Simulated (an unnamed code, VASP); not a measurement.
# Two plane-wave programs on Ta

INCAR

```
PREC = Accurate ; ENCUT = 520
EDIFF = 1E-7 ; ISMEAR = -1
SIGMA = 1.0 ; LREAL = F
LASPH = T ; NELM = 60
ALGO = Normal ; ISIF = 2
LWAVE = F ; LCHARG = F
GGA = CA ; NBANDS = 12
```

File KPOINTS:

```
Automatic mesh
0
Gamma
  14 14 14
```

Contents of POSCAR:

```
Ta
1.0
   -1.6276710318      1.6276710318      1.6276710318
    1.6276710318     -1.6276710318      1.6276710318
    1.6276710318      1.6276710318     -1.6276710318
Ta
1
Direct
    0.0000000000      0.0000000000      0.0000000000
```

Input for the unnamed code:

```yaml
crystal:
  lattice:
    - [-1.6276710318, 1.6276710318, 1.6276710318]
    - [1.6276710318, -1.6276710318, 1.6276710318]
    - [1.6276710318, 1.6276710318, -1.6276710318]
  atoms:
    - { symbol: Ta, position: [0.0, 0.0, 0.0] }
hamiltonian:
  xc: lda
  pseudopotentials:
    kind: paw
    paw:
      Ta: "pseudopotentials/Ta.paw"
basis:
  ecutwfc: 420
  fft_grid_basis: typed
kpoints:
  mp_grid: { grid: [14, 14, 14], shift: [0, 0, 0] }
magnetization:
  spin_polarized: false
scf:
  occupations: { method: fermi_dirac, width: 1.0 }
  lower_state_search: "off"
output:
  stress: true
```

Alike in both runs: task single point; functional LDA; k mesh 14 × 14 × 14; occupations fermi-dirac, width 1 eV; no spin polarisation.

|  | VASP | unnamed code |
| --- | --- | --- |
| version | VASP 6.6.1 | unnamed code |
| potentials or method | VASP PAW LDA potentials, release 64 (Ta_pv), cutoff 520 eV | plane waves (420 eV) with PAW, scalar-relativistic |
| valence electrons in the cell | 11 | 13 |

|  | VASP | unnamed code | unnamed code less VASP |
| --- | --- | --- | --- |
| pressure (GPa) | 15.0 | 14.0 | -0.97 |

LDA's correlation is that of Perdew and Zunger in VASP and of Perdew and Wang (1992) in the unnamed code. VASP's potentials hold 11 valence electrons a cell and the unnamed code's 13, so a difference there can come from the potentials and not from the codes.

Spin-orbit coupling is off throughout.

Run times:

|  | unnamed code | VASP |
| --- | --- | --- |
| wall time | 0.81 s | not given |
| run on | 2 threads | 1 core |
| processor | Arm Neoverse V1 | Intel Xeon 6975P-C |
| launch command | `dft run input.yaml --threads 2 --pin off --max-ram 5120MiB --backend cpu --events-out ev --progress --plain --runs-dir out` | `mpirun -np 1 vasp_std > vasp.out` |

Each time is that of a single run on a shared host, so it is rough. A run may also have computed things that aren't shown. The unnamed code was a development build. These times show the scale of the cost.
